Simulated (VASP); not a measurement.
# ScAl2P3 (P4mm) in VASP: a series of runs, part 3 of 3

VASP 6.6.1. Earlier steps stand in the parts before.

## 5. Relaxation of cell and atoms, PBE

This run uses another cell than the first one, of 20.94 Å³/atom.

INCAR

```
SYSTEM = ScAl2P3
ALGO = Normal
EDIFF = 1E-6
EDIFFG = -0.04
ENCUT = 600
GGA = PE
IBRION = 2
ISIF = 3
ISMEAR = 0
LASPH = .TRUE.
LCHARG = .FALSE.
LREAL = .FALSE.
LWAVE = .FALSE.
NELM = 80
NSW = 90
PREC = Accurate
SIGMA = 0.1
```

KPOINTS

```
k-points
0
G
  4 4 2
  0 0 0
```

POSCAR

```
ScAl2P3
1.0
    3.8415668500      0.0000000000      0.0000000000
    0.0000000000      3.8415668500      0.0000000000
    0.0000000000      0.0000000000      8.5137684400
Sc Al P
1 2 3
Direct
    0.0000000000      0.0000000000      0.9040433800
    0.0000000000      0.0000000000      0.1835576000
    0.5000000000      0.5000000000      0.6439885600
    0.0000000000      0.0000000000      0.6811739200
    0.0000000000      0.5000000000      0.0248536400
    0.5000000000      0.0000000000      0.0248536400
```

On the command line:

```sh
$ cat potpaw_PBE.64/Sc_sv/POTCAR potpaw_PBE.64/Al/POTCAR potpaw_PBE.64/P/POTCAR > POTCAR
$ mpirun -np 1 vasp_std > vasp.out
```

Wall time 26 min (1 thread of Intel Xeon Platinum 8375C at 2.90GHz (Ice Lake), shared host); peak memory 0.3 GiB.

It converged, with:

| Property | Result |
| --- | --- |
| Free energy | -31.0230 eV |
| Relaxed volume | 19.00 Å³/atom |
| Relaxed cell | a = 3.675 Å, b = 3.675 Å, c = 8.439 Å, α = 90.00°, β = 90.00°, γ = 90.00° |
| Space group after relaxing (to 0.1 Å) | P4mm (No. 99) |
| Pressure after relaxing | 0.1 GPa |
| Largest force after relaxing | 0.035 eV/Å |
| Band gap on the k mesh | zero (bands 16 and 17 overlap by 0.63 eV) |

Forces on the atoms (eV/Å):
```
Sc   0.000  0.000 -0.024
Al   0.000  0.000 -0.035
Al   0.000  0.000  0.031
P    0.000  0.000  0.003
P    0.000  0.000  0.013
P    0.000  0.000  0.013
```

Final structure:
```cif
data_structure
_symmetry_space_group_name_H-M 'P 1'
_symmetry_Int_Tables_number 1
_cell_length_a 3.6755
_cell_length_b 3.6755
_cell_length_c 8.4388
_cell_angle_alpha 90.000
_cell_angle_beta 90.000
_cell_angle_gamma 90.000
_cell_volume 114.00
loop_
_atom_site_label
_atom_site_type_symbol
_atom_site_fract_x
_atom_site_fract_y
_atom_site_fract_z
_atom_site_occupancy
Sc1 Sc 0.00000 0.00000 0.84983 1
Al1 Al 0.00000 0.00000 0.27978 1
Al2 Al 0.50000 0.50000 0.61400 1
P1 P 0.00000 0.00000 0.54895 1
P2 P 0.00000 0.50000 0.08496 1
P3 P 0.50000 0.00000 0.08496 1
```

Levels at points of the mesh, in eV from the Fermi level:
```
           k point  band 12  band 13  band 14  band 15  band 16  band 17  band 18  band 19  band 20
(0.00, 0.00, 0.00)    -2.69    -2.12    -2.12    -1.34    -0.07     0.64     1.70     1.89     1.94
(0.50, 0.00, 0.00)    -3.26    -1.87    -1.86    -1.23    -1.21    -0.27    -0.06     1.47     1.70
(0.50, 0.50, 0.00)    -4.27    -3.52    -3.52    -3.33    -0.63     0.47     0.47     0.50     2.70
(0.00, 0.00, 0.50)    -2.06    -2.06    -1.75    -1.37    -0.23     0.91     1.24     1.24     1.44
(0.50, 0.00, 0.50)    -3.28    -1.95    -1.87    -1.58    -1.10    -0.34     0.31     1.42     1.73
(0.50, 0.50, 0.50)    -3.86    -3.60    -3.60    -3.43    -0.53    -0.12     0.67     0.67     2.02
```

Caveat: the k points lie up to 0.43 Å⁻¹ apart in the final cell, too coarse for converged energies and pressures of a metal.

## 6. Single point, PBE

This run uses another cell than the first one, of 18.80 Å³/atom.

INCAR

```
PREC = Accurate ; ENCUT = 520
EDIFF = 1E-6 ; ISMEAR = 0
SIGMA = 0.1 ; LREAL = F
LASPH = T ; NELM = 100
ALGO = Normal ; ISIF = 2
LWAVE = F ; LCHARG = F
GGA = PE ; NBANDS = 25
```

KPOINTS

```
Automatic mesh
0
Gamma
  10 10 6
```

POSCAR

```
ScAl2P3
1.0
    3.6632314818      0.0000000000      0.0000000000
    0.0000000000      3.6632314818      0.0000000000
    0.0000000000      0.0000000000      8.4051979498
Sc Al P
1 2 3
Direct
    0.0000000000      0.0000000000      0.8535442304
    0.0000000000      0.0000000000      0.2751295074
    0.5000000000      0.5000000000      0.6211835536
    0.0000000000      0.0000000000      0.5466709983
    0.0000000000      0.5000000000      0.0829712252
    0.5000000000      0.0000000000      0.0829712252
```

Potentials or basis: VASP PAW PBE potentials, release 64 (Sc_sv, Al, P).

On the command line:

```sh
$ cat potpaw_PBE.64/Sc_sv/POTCAR potpaw_PBE.64/Al/POTCAR potpaw_PBE.64/P/POTCAR > POTCAR
$ mpirun -np 1 vasp_std > vasp.out
```

Wall time 2.7 min (1 thread of Intel Xeon Platinum 8375C at 2.90GHz (Ice Lake), shared host); peak memory 0.36 GiB.

Results (log left out):

```
Free energy            : -31.1976 eV
Pressure               : 0.0 GPa
Largest force          : 0.022 eV/Å
Band gap on the k mesh : zero (bands 16 and 17 overlap by 1.03 eV)
```

Forces in eV/Å, atoms in the order of the input:
```
Sc   0.000  0.000 -0.018
Al   0.000  0.000  0.004
Al   0.000  0.000 -0.004
P    0.000  0.000 -0.022
P    0.000  0.000  0.020
P    0.000  0.000  0.020
```

Stress tensor (GPa, compression positive):
```
-0.06  0.00  0.00
 0.00 -0.06  0.00
 0.00  0.00  0.07
```

Levels at points of the mesh, in eV from the Fermi level:
```csv
k point,band 12,band 13,band 14,band 15,band 16,band 17,band 18,band 19,band 20,band 21
"(0.00, 0.00, 0.00)",-2.77,-2.15,-2.15,-1.40,-0.07,0.62,1.72,1.72,1.99,2.08
"(0.50, 0.00, 0.00)",-3.31,-1.88,-1.86,-1.33,-1.22,-0.22,-0.03,1.50,1.72,2.16
"(0.50, 0.50, 0.00)",-4.30,-3.55,-3.55,-3.44,-0.68,0.42,0.42,0.61,2.53,2.78
"(0.00, 0.00, 0.50)",-2.09,-2.09,-1.73,-1.43,-0.26,0.85,1.26,1.26,1.44,2.20
"(0.50, 0.00, 0.50)",-3.33,-1.96,-1.88,-1.72,-1.11,-0.29,0.42,1.45,1.78,2.32
"(0.50, 0.50, 0.50)",-3.90,-3.61,-3.61,-3.54,-0.42,-0.17,0.56,0.56,2.03,2.53
```

## 7. Overview

```csv
task,cell,k mesh,cutoff (eV),gap on the mesh (eV),pressure (GPa),largest force (eV/Å)
single point,"a = 3.680, b = 3.680, c = 8.432 Å, 6 atoms, atomic positions A",4 × 4 × 2,520,none,0.0,0.03
single point,"a = 3.842, b = 3.842, c = 8.514 Å, 6 atoms, atomic positions B",4 × 4 × 2,520,none,29.1,14.31
single point,"a = 3.675, b = 3.675, c = 8.384 Å, 6 atoms, atomic positions C",6 × 6 × 2,520,none,0.0,0.02
relaxation of cell and atoms,"relaxed from a = 3.842, b = 3.842, c = 8.514 Å, 6 atoms, atomic positions B",4 × 4 × 2,600,none,0.1,0.04
single point,"a = 3.663, b = 3.663, c = 8.405 Å, 6 atoms, atomic positions D",10 × 10 × 6,520,none,0.0,0.02
```

Alike in all rows: level PBE; potentials or basis VASP PAW PBE potentials, release 64 (Sc_sv, Al, P); no spin polarisation; smearing gaussian 0.1 eV.

Caveats: some runs use coarse meshes; semilocal functionals underestimate gaps, and a narrow one can read as zero (at least some runs); forces of over 1 eV/Å act on the atoms, so gaps and moduli don't describe the material at rest (at least some runs).

Absolute energies hang on the potentials; compare differences alone.
